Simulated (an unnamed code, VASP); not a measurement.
## C: VASP beside the unnamed code

Contents of INCAR:

```
SYSTEM = C
PREC     = Accurate       ! precision mode
ENCUT    = 520            ! plane-wave cutoff, eV
EDIFF    = 1E-6           ! SCF threshold, eV
ISMEAR   = 0              ! smearing method
SIGMA    = 0.05           ! smearing width, eV
LREAL    = .FALSE.        ! projectors in reciprocal space
LASPH    = .TRUE.         ! aspherical terms in the spheres
NELM     = 80             ! most SCF steps
ALGO     = Normal         ! electronic algorithm
ISIF     = 2              ! what is computed and relaxed
LWAVE    = .FALSE.        ! write WAVECAR
LCHARG   = .FALSE.        ! write CHGCAR
GGA      = PE             ! functional
IVDW     = 12             ! dispersion correction
NBANDS   = 11             ! bands
```

Contents of KPOINTS:

```
regular mesh
0
G
  15 15 15
  0 0 0
```

POSCAR

```
C
1.0
    1.2324809262      0.7115731945      3.3609366220
   -1.2324809262      0.7115731945      3.3609366220
    0.0000000000     -1.4231463891      3.3609366220
C
2
Direct
    0.1584061271      0.1584061271      0.1900262052
    0.8415938729      0.8415938729      0.8099737948
```

Input for the unnamed code:

```yaml
crystal:
  lattice:
    - [1.2324809262, 0.7115731945, 3.360936622]
    - [-1.2324809262, 0.7115731945, 3.360936622]
    - [0.0, -1.4231463891, 3.360936622]
  atoms:
    - { symbol: C, position: [0.1584061271, 0.1584061271, 0.1900262052] }
    - { symbol: C, position: [0.8415938729, 0.8415938729, 0.8099737948] }
basis:
  ecutwfc: 520.0
kpoints:
  mp_grid: { grid: [15, 15, 15] }
hamiltonian:
  xc: pbe
  pseudopotentials: { kind: paw, paw: { folder: soft_1 } }
  dispersion: d3bj
scf:
  occupations: { method: gaussian, width: 0.05 }
output:
  forces: true
  stress: true
  eigenvalues: true
```

Change from the starting cell: mode 4 frozen in at +0.024 Å and mode 6 at -0.045 Å (largest displacements).

Alike in both runs: task single point; functional PBE; dispersion D3(BJ); k mesh 15 × 15 × 15; occupations gaussian, width 0.05 eV; no spin polarisation.

```csv
,VASP,unnamed code
version,VASP 6.6.1,unnamed code
potentials or method,"VASP PAW PBE potentials, release 64 (C)","scalar-relativistic, plane waves, PAW"
plane-wave cutoff (eV),520,520
valence electrons in the cell,8,8
```

VASP gave:

* gap on the k mesh at the Fermi level (eV): 0.45
* least direct gap on the mesh (eV): 0.52
* pressure (GPa): 4.4
* traceless stress, the component that is largest in VASP (GPa): 12.84
* rms of the force components (eV/Å): 3.116

**Question.** Estimate the unnamed code's values.

**Answer.** gap on the k mesh at the Fermi level (eV): 0.45; least direct gap on the mesh (eV): 0.52; pressure (GPa): 4.0; traceless stress, the component that is largest in VASP (GPa): 12.46; rms of the force components (eV/Å): 3.111.

Atom by atom the forces differ by 0.005 eV/Å (rms over components).

Run times:

- unnamed code: 5.1 s of wall time on 1 thread of an AMD EPYC 9R45 (Zen 5), started by `dft run input.yaml --threads 1 --pin off --max-ram 2048MiB --backend cpu --events-out ev --progress --plain --runs-dir out`.

Each time is that of a single run on a host shared with other jobs, which can slow it. A run may also have computed things that aren't shown. The unnamed code was a development build.
